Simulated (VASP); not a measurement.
# TiSi16 (a cell with a defect) in VASP: single point with PBEsol

Aim: the single point of TiSi16 (a cell with a defect) with PBEsol.

Program: VASP 6.6.1. These are calculated values, not measurements. Logs are shortened: lines on timing, memory, paths and dates and some standing lists are left out, and cuts for length are marked.

## 1. The cell of the first run

The cell holds a defect, 17 atoms: a = 7.679 Å, b = 7.679 Å, c = 7.679 Å, α = 60.00°, β = 60.00°, γ = 60.00°.

## 2. Single point, PBEsol

Input file INCAR:

```
SYSTEM = TiSi16
ALGO = Normal ; EDIFF = 1E-6
ENCUT = 520 ; GGA = PS
ISIF = 2 ; ISMEAR = 0
LASPH = .True. ; LCHARG = .True.
LELF = .True. ; LREAL = Auto
LVHAR = .True. ; LWAVE = .False.
NBANDS = 52 ; NELM = 60
PREC = Accurate ; SIGMA = 0.05
```

Input file KPOINTS:

```
k-points
0
Gamma
  2 2 2
  0 0 0
```

Input file POSCAR:

```
TiSi16
1.0
    0.0000000000      5.4300000000      5.4300000000
    5.4300000000      0.0000000000      5.4300000000
    5.4300000000      5.4300000000      0.0000000000
Si Ti
16 1
Direct
   -0.0000612339     -0.0004945672      0.0001676796
    0.1234007366      0.1230646409      0.1235690608
    0.0029359116      0.0027278085      0.4970742173
    0.1234186924      0.1230993554      0.6297459484
    0.0030432781      0.4965451197      0.0030777164
    0.1235076427      0.6290748619      0.1236424494
    0.0030890424      0.4965894107      0.4971899632
    0.1369454880      0.6207930018      0.6211000000
    0.4968906077      0.0027944751      0.0030372007
    0.6295164825      0.1231422652      0.1235962247
    0.4969146409      0.0028603131      0.4971137201
    0.6210029466      0.1366644567      0.6211187845
    0.4970478821      0.4966464088      0.0031488029
    0.6210339779      0.6208420810      0.1369809392
    0.5000707182      0.4997872928      0.5000867403
    0.6210450276      0.6208859116      0.6210925414
    0.7500219153      0.7496895028      0.7501138122
```

Potentials or basis: VASP PAW PBE potentials, release 64 (Si, Ti_sv).

Run with:

```bash
cat potpaw_PBE.64/Si/POTCAR potpaw_PBE.64/Ti_sv/POTCAR > POTCAR
mpirun -np 1 vasp_std > vasp.out
```

OUTCAR:

```text
SYSTEM = TiSi16
   EDIFF = 1E-6
   ENCUT = 520
   GGA = PS
   ISIF = 2
   ISMEAR = 0
   LASPH = .True.
   LREAL = Auto
   NELM = 60
   PREC = Accurate

 ion  position               nearest neighbor table
   1  1.000  1.000  0.000-   4 2.32  10 2.32   2 2.32   6 2.32
   2  0.123  0.123  0.124-   1 2.32   5 2.34   9 2.34   3 2.34
   3  0.003  0.003  0.497-   2 2.34   4 2.34  12 2.40   8 2.40  17 2.75
   4  0.123  0.123  0.630-   1 2.32   7 2.34  11 2.34   3 2.34
   5  0.003  0.497  0.003-   2 2.34   6 2.34   8 2.40  14 2.40  17 2.75
   6  0.124  0.629  0.124-   1 2.32  13 2.34   7 2.34   5 2.34
   7  0.003  0.497  0.497-   4 2.34   6 2.34   8 2.40  16 2.40  17 2.75
   8  0.137  0.621  0.621-  15 2.28   3 2.40   7 2.40   5 2.40  17 2.43
   9  0.497  0.003  0.003-   2 2.34  10 2.34  12 2.40  14 2.40  17 2.75
  10  0.630  0.123  0.124-   1 2.32  13 2.34  11 2.34   9 2.34
  11  0.497  0.003  0.497-   4 2.34  10 2.34  12 2.39  16 2.40  17 2.75
  12  0.621  0.137  0.621-  15 2.28  11 2.39   9 2.40   3 2.40  17 2.43
  13  0.497  0.497  0.003-  10 2.34   6 2.34  14 2.40  16 2.40  17 2.75
  14  0.621  0.621  0.137-  15 2.28   9 2.40   5 2.40  13 2.40  17 2.43
  15  0.500  0.500  0.500-  16 2.28  14 2.28  12 2.28   8 2.28
  16  0.621  0.621  0.621-  15 2.28  11 2.40   7 2.40  13 2.40  17 2.43
  17  0.750  0.750  0.750-  16 2.43  14 2.43   8 2.43  12 2.43   3 2.75   5 2.75  13 2.75   7 2.75
                             9 2.75  11 2.75

  LATTYP: Found a face centered cubic cell.
 ALAT       =    10.8600000000

  Lattice vectors:

 A1 = (   0.0000000000,   5.4300000000,   5.4300000000)
 A2 = (   5.4300000000,   0.0000000000,   5.4300000000)
 A3 = (   5.4300000000,   5.4300000000,   0.0000000000)

Analysis of symmetry for initial positions (statically):
=====================================================================
 Subroutine PRICEL returns:
 Original cell was already a primitive cell.

 Routine SETGRP: Setting up the symmetry group for a
 face centered cubic supercell.

 Subroutine GETGRP returns: Found  1 space group operations
 (whereof  1 operations were pure point group operations)
 out of a pool of 48 trial point group operations.

The static configuration has the point symmetry C_1 .

Analysis of symmetry for dynamics (positions and initial velocities):
=====================================================================
 Subroutine PRICEL returns:
 Original cell was already a primitive cell.

 Routine SETGRP: Setting up the symmetry group for a
 face centered cubic supercell.

 Subroutine GETGRP returns: Found  1 space group operations
 (whereof  1 operations were pure point group operations)
 out of a pool of 48 trial point group operations.

The dynamic configuration has the point symmetry C_1 .

 Subroutine INISYM returns: Found  1 space group operations
 (whereof  1 operations are pure point group operations),
 and found     1 'primitive' translations

----------------------------------------------------------------------------------------

                                     Primitive cell

  volume of cell :     320.2060

  direct lattice vectors                    reciprocal lattice vectors
     0.000000000  5.430000000  5.430000000    -0.092081031  0.092081031  0.092081031
     5.430000000  0.000000000  5.430000000     0.092081031 -0.092081031  0.092081031
     5.430000000  5.430000000  0.000000000     0.092081031  0.092081031 -0.092081031

  length of vectors
     7.679179644  7.679179644  7.679179644     0.159489025  0.159489025  0.159489025

  position of ions in fractional coordinates (direct lattice)
     0.999938766  0.999505433  0.000167680
     0.123400737  0.123064641  0.123569061
     0.002935912  0.002727808  0.497074217
     0.123418692  0.123099355  0.629745948
     0.003043278  0.496545120  0.003077716
     0.123507643  0.629074862  0.123642449
[... 9 lines left out ...]
     0.621045028  0.620885912  0.621092541
     0.750021915  0.749689503  0.750113812

  ion indices of the primitive-cell ions
   primitive index   ion index
                 1           1
                 2           2
                 3           3
                 4           4
                 5           5
                 6           6
[... 9 lines left out ...]
                16          16
                17          17

----------------------------------------------------------------------------------------

 KPOINTS: k-points

Automatic generation of k-mesh.
 Grid dimensions read from file:
 generate k-points for:    2    2    2

 Generating k-lattice:

  Cartesian coordinates                     Fractional coordinates (reciprocal lattice)
    -0.046040516  0.046040516  0.046040516     0.500000000  0.000000000  0.000000000
     0.046040516 -0.046040516  0.046040516     0.000000000  0.500000000  0.000000000
     0.046040516  0.046040516 -0.046040516     0.000000000  0.000000000  0.500000000

  Length of vectors
     0.079744512  0.079744512  0.079744512

  Shift w.r.t. Gamma in fractional coordinates (k-lattice)
     0.000000000  0.000000000  0.000000000

 Subroutine IBZKPT returns following result:
 ===========================================

 Found      8 irreducible k-points:

 Following reciprocal coordinates:
            Coordinates               Weight
  0.000000  0.000000  0.000000      1.000000
  0.500000  0.000000  0.000000      1.000000
  0.000000  0.500000  0.000000      1.000000
  0.000000  0.000000  0.500000      1.000000
  0.500000  0.500000  0.500000      1.000000
  0.500000  0.500000  0.000000      1.000000
  0.000000  0.500000  0.500000      1.000000
  0.500000  0.000000  0.500000      1.000000
   k-points           NKPTS =      8   k-points in BZ     NKDIM =      8   number of bands    NBANDS=     52
   number of dos      NEDOS =    301   number of ions     NIONS =     17
   total plane-waves  NPLWV = 216000
   dimension x,y,z NGX =    60 NGY =   60 NGZ =   60
   dimension x,y,z NGXF=   120 NGYF=  120 NGZF=  120
   ions per type =              16   1
   NGX,Y,Z   is equivalent  to a cutoff of  12.99, 12.99, 12.99 a.u.
   NGXF,Y,Z  is equivalent  to a cutoff of  25.98, 25.98, 25.98 a.u.
 SYSTEM =  TiSi16
   PREC   = accura    normal or accurate (medium, high low for compatibility)
   ISTART =      0    job   : 0-new  1-cont  2-samecut
   ICHARG =      2    charge: 1-file 2-atom 10-const
   ISPIN  =      1    spin polarized calculation?
   LNONCOLLINEAR =      F non collinear calculations
   LSORBIT =      F    spin-orbit coupling
   LASPH  =      T    aspherical Exc in radial PAW
   ENCUT  =  520.0 eV  38.22 Ry    6.18 a.u.  14.28 14.28 14.28*2*pi/ulx,y,z
   NELM   =     60;   NELMIN=  2; NELMDL= -5     # of ELM steps
   EDIFF  = 0.1E-05   stopping-criterion for ELM
   LREAL  =      T    real-space projection
   EDIFFG = 0.1E-04   stopping-criterion for IOM
   NSW    =      0    number of steps for IOM
   IBRION =     -1    ionic relax: 0-MD 1-quasi-New 2-CG
   NFREE  =      0    steps in history (QN), initial steepest desc. (CG)
   ISIF   =      2    stress and relaxation
   ISYM   =      2    0-nonsym 1-usesym 2-fastsym
   POTIM  = 0.5000    time-step for ionic-motion
   TEBEG  =    0.0;   TEEND  =   0.0 temperature during run
   PSTRESS=    0.0 pullay stress
   NELECT =      76.0000    total number of electrons
   NUPDOWN=      -1.0000    fix difference up-down
   EMIN   =  10.00;   EMAX   =-10.00  energy-range for DOS
   EFERMI =   0.00;   METHOD = LEGACY
   ISMEAR =     0;   SIGMA  =   0.05  broadening in eV -4-tet -1-fermi 0-gaus
   EFERMI_NEDOS =   21; number of points for ismear=-14 and -15
   IALGO  =     38    algorithm
   IMIX   =      4    mixing-type and parameters
     AMIX     =   0.40;   BMIX     =  1.00
     AMIX_MAG =   1.60;   BMIX_MAG =  1.00
  volume/ion in A,a.u.               =      18.84       127.11
  Fermi-wavevector in a.u.,A,eV,Ry     =   1.013607  1.915439 13.978610  1.027399
  Thomas-Fermi vector in A             =   2.146786
   LORBIT       =      0    0 simple, 1 ext, 2 COOP (PROOUT), +10 PAW based schemes
   GGA     = PS    functional components
   LHFCALC =     F    Hartree Fock is set to
   AEXX    =    0.0000 exact exchange contribution
   IVDW    =     0    specifies the selected vdW correction
   LEPSILON=     F    determine dielectric tensor
   LRPA    =     F    only Hartree local field effects (RPA)
 non-spin polarized calculation
 Gauss-broadening in eV      SIGMA  =   0.05
  energy-cutoff  :      520.00
  volume of cell :      320.21
 maximum number of plane-waves:      8646
 NGX is ok and might be reduce to    60

 number of electron      75.9999998 magnetization

 Free energy of the ion-electron system (eV)
  ---------------------------------------------------
  ext. energy  EPLUGINS =         0.00000000
  ---------------------------------------------------
  free energy    TOTEN  =       -98.32562013 eV

  energy without entropy =      -98.30284946  energy(sigma->0) =      -98.31423479

 E-fermi :   6.8199     XC(G=0):  -9.8812

 val. band max:        6.7770120931   @ k =   0.5000   0.5000   0.0000
 cond. band min:       6.8529077979   @ k =   0.5000   0.5000   0.5000
 fundamental gap:      0.0758957048
 Fermi energy:         6.8199090003

 k-point     1 :       0.0000    0.0000    0.0000
  band No.  band energies     occupation
      1     -49.7273      2.00000
      2     -26.2050      2.00000
      3     -26.2047      2.00000
      4     -26.2045      2.00000
      5      -5.7879      2.00000
      6      -3.5567      2.00000
[... 42 lines left out ...]
     49       8.0815      0.00000
     50       8.3880      0.00000

 k-point     2 :       0.5000    0.0000    0.0000
  band No.  band energies     occupation
      1     -49.7273      2.00000
      2     -26.2050      2.00000
      3     -26.2047      2.00000
      4     -26.2045      2.00000
      5      -5.0780      2.00000
      6      -4.8644      2.00000
[... 42 lines left out ...]
     49       9.1833      0.00000
     50       9.8056      0.00000

 k-point     3 :       0.0000    0.5000    0.0000
  band No.  band energies     occupation
      1     -49.7273      2.00000
      2     -26.2050      2.00000
      3     -26.2047      2.00000
      4     -26.2045      2.00000
      5      -5.0775      2.00000
      6      -4.8650      2.00000
[... 42 lines left out ...]
     49       9.1833      0.00000
     50       9.8054      0.00000

 k-point     4 :       0.0000    0.0000    0.5000
  band No.  band energies     occupation
      1     -49.7273      2.00000
      2     -26.2050      2.00000
      3     -26.2047      2.00000
      4     -26.2045      2.00000
      5      -5.0782      2.00000
      6      -4.8641      2.00000
[... 42 lines left out ...]
     49       9.1835      0.00000
     50       9.8057      0.00000

 k-point     5 :       0.5000    0.5000    0.5000
  band No.  band energies     occupation
      1     -49.7273      2.00000
      2     -26.2050      2.00000
      3     -26.2047      2.00000
      4     -26.2045      2.00000
      5      -5.0783      2.00000
      6      -4.8640      2.00000
[... 42 lines left out ...]
     49       9.1836      0.00000
     50       9.8060      0.00000

 k-point     6 :       0.5000    0.5000    0.0000
  band No.  band energies     occupation
      1     -49.7273      2.00000
      2     -26.2050      2.00000
      3     -26.2047      2.00000
      4     -26.2045      2.00000
      5      -4.7513      2.00000
      6      -4.6710      2.00000
[... 42 lines left out ...]
     49       9.7624      0.00000
     50      10.4203      0.00000

 k-point     7 :       0.0000    0.5000    0.5000
  band No.  band energies     occupation
      1     -49.7273      2.00000
      2     -26.2050      2.00000
      3     -26.2047      2.00000
      4     -26.2045      2.00000
      5      -4.7514      2.00000
      6      -4.6709      2.00000
[... 42 lines left out ...]
     49       9.7624      0.00000
     50      10.4201      0.00000

 k-point     8 :       0.5000    0.0000    0.5000
  band No.  band energies     occupation
      1     -49.7273      2.00000
      2     -26.2050      2.00000
      3     -26.2047      2.00000
      4     -26.2045      2.00000
      5      -4.7515      2.00000
      6      -4.6709      2.00000
[... 42 lines left out ...]
     49       9.7624      0.00000
     50      10.4200      0.00000
 [bands above 50 left out]

------------------------ aborting loop because EDIFF is reached ----------------------------------------

  FORCE on cell =-STRESS in cart. coord.  units (eV):
  Direction    XX          YY          ZZ          XY          YZ          ZX
  --------------------------------------------------------------------------------------
  -------------------------------------------------------------------------------------
  Total        4.1375653      4.1349134      4.1398324     -0.0059222     -0.0011295     -0.0023564
  in kB       20.7026507     20.6893821     20.7139947     -0.0296323     -0.0056514     -0.0117906
  external PRESSURE =      20.7020092 kB  Pullay stress =       0.0000000 kB

 VOLUME and BASIS-vectors are now :
 -----------------------------------------------------------------------------
  energy-cutoff  :      520.00
  volume of cell :      320.21
      direct lattice vectors                 reciprocal lattice vectors
     0.000000000  5.430000000  5.430000000    -0.092081031  0.092081031  0.092081031
     5.430000000  0.000000000  5.430000000     0.092081031 -0.092081031  0.092081031
     5.430000000  5.430000000  0.000000000     0.092081031  0.092081031 -0.092081031

 POSITION                                       TOTAL-FORCE (eV/Angst)
 -----------------------------------------------------------------------------------
      5.42823      5.43058     10.85698         0.000986     -0.000325      0.001413
      1.33922      1.34105      1.33831        -0.000997     -0.001588     -0.001094
      2.71393      2.71505      0.03075        -0.001340      0.001355     -0.001113
      4.08795      4.08968      1.33859         0.001964      0.001032     -0.001114
      2.71295      0.03324      2.71277         0.001268     -0.003285      0.000333
      4.08726      1.34203      4.08652         0.001380     -0.001263      0.001628
[... 9 lines left out ...]
      6.74394      6.74481      6.74368        -0.002109      0.001187     -0.003594
      8.14393      8.14574      8.14343         0.003962     -0.001046      0.006510
 -----------------------------------------------------------------------------------
    total drift:                               -0.001972      0.002728     -0.001380

  FREE ENERGIE OF THE ION-ELECTRON SYSTEM (eV)
  ---------------------------------------------------
  free  energy   TOTEN  =       -98.3256201283 eV

  energy  without entropy=      -98.3028494555  energy(sigma->0) =      -98.31423479
```

It took 3.7 min on 1 thread of Intel Xeon Platinum 8259CL at 2.50GHz (Skylake/Cascade Lake), shared host; peak memory 0.49 GiB.

Results:

```yaml
Free_energy: -98.3256 eV
Pressure: 2.1 GPa
Largest_force: 0.008 eV/Å
Band_gap_on_the_k_mesh: zero (bands 38 and 39 overlap by 0.41 eV)
```

Forces in eV/Å, atoms in the order of the input:
```
Si   0.001  0.000  0.001
Si  -0.001 -0.002 -0.001
Si  -0.001  0.001 -0.001
Si   0.002  0.001 -0.001
Si   0.001 -0.003  0.000
Si   0.001 -0.001  0.002
Si   0.004 -0.001  0.000
Si  -0.004  0.002 -0.002
Si  -0.003  0.002 -0.001
Si  -0.001  0.002  0.002
Si  -0.002  0.003 -0.002
Si   0.001 -0.003  0.000
Si   0.000 -0.001  0.004
Si  -0.002  0.001 -0.005
Si   0.001 -0.001  0.001
Si  -0.002  0.001 -0.004
Ti   0.004 -0.001  0.007
```

Levels at points of the mesh, in eV from the Fermi level:
| k point | band 35 | band 36 | band 37 | band 38 | band 39 | band 40 |
| --- | --- | --- | --- | --- | --- | --- |
| (0.00, 0.00, 0.00) | -0.95 | -0.95 | -0.38 | -0.38 | -0.38 | -0.13 |
| (0.50, 0.00, 0.00) | -1.30 | -1.30 | -0.27 | 0.03 | 0.03 | 0.44 |
| (0.00, 0.50, 0.00) | -1.30 | -1.30 | -0.27 | 0.03 | 0.04 | 0.44 |
| (0.00, 0.00, 0.50) | -1.30 | -1.30 | -0.27 | 0.03 | 0.03 | 0.44 |
| (0.50, 0.50, 0.50) | -1.30 | -1.30 | -0.27 | 0.03 | 0.03 | 0.44 |
| (0.50, 0.50, 0.00) | -1.94 | -1.82 | -0.71 | -0.04 | 0.59 | 0.59 |
| (0.00, 0.50, 0.50) | -1.94 | -1.82 | -0.71 | -0.04 | 0.59 | 0.59 |
| (0.50, 0.00, 0.50) | -1.94 | -1.82 | -0.71 | -0.04 | 0.59 | 0.59 |

Caveat: the k points lie up to 0.50 Å⁻¹ apart; the PAW data sets were made with another functional, which shifts forces and pressure a little.

The gap in the log of VASP goes by the Fermi energy; the results here count the filled bands.